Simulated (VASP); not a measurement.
Input of a VASP 6.6.1 run:

INCAR

```
PREC = Accurate ; ENCUT = 600
EDIFF = 1E-6 ; ISMEAR = 0
SIGMA = 0.1 ; LREAL = False
LASPH = True ; NELM = 120
ALGO = Normal ; ISIF = 2
LWAVE = False ; LCHARG = False
GGA = PE ; NBANDS = 16
GGA_COMPAT = False
```

KPOINTS

```
regular mesh
0
Gamma
  10 10 10
```

POSCAR

```
Mg3SiN
1.0
    4.2510259192      0.0000000000      0.0000000000
    0.0000000000      4.2510259192      0.0000000000
    0.0000000000      0.0000000000      4.2510259192
Mg Si N
3 1 1
Direct
    0.5000000000      0.0000000000      0.0000000000
    0.0000000000      0.5000000000      0.0000000000
    0.0000000000      0.0000000000      0.5000000000
    0.5000000000      0.5000000000      0.5000000000
    0.0000000000      0.0000000000      0.0000000000
```

Potentials or basis: VASP PAW PBE potentials, release 64 (Mg, Si, N).

Launch:

```bash
$ cat potpaw_PBE.64/Mg/POTCAR potpaw_PBE.64/Si/POTCAR potpaw_PBE.64/N/POTCAR > POTCAR
$ mpirun -np 1 vasp_std > vasp.out
```

(1) Estimate the band gap on the k mesh.

(2) Predict the pressure.

Answers

(1) zero (an odd number of electrons rules out a gap without spin polarisation).

(2) -0.3 GPa.

The PBE single point behind this (5 atoms in its input) needed 50 s on one MPI rank of Intel Xeon 8481C. The host was shared with other jobs.
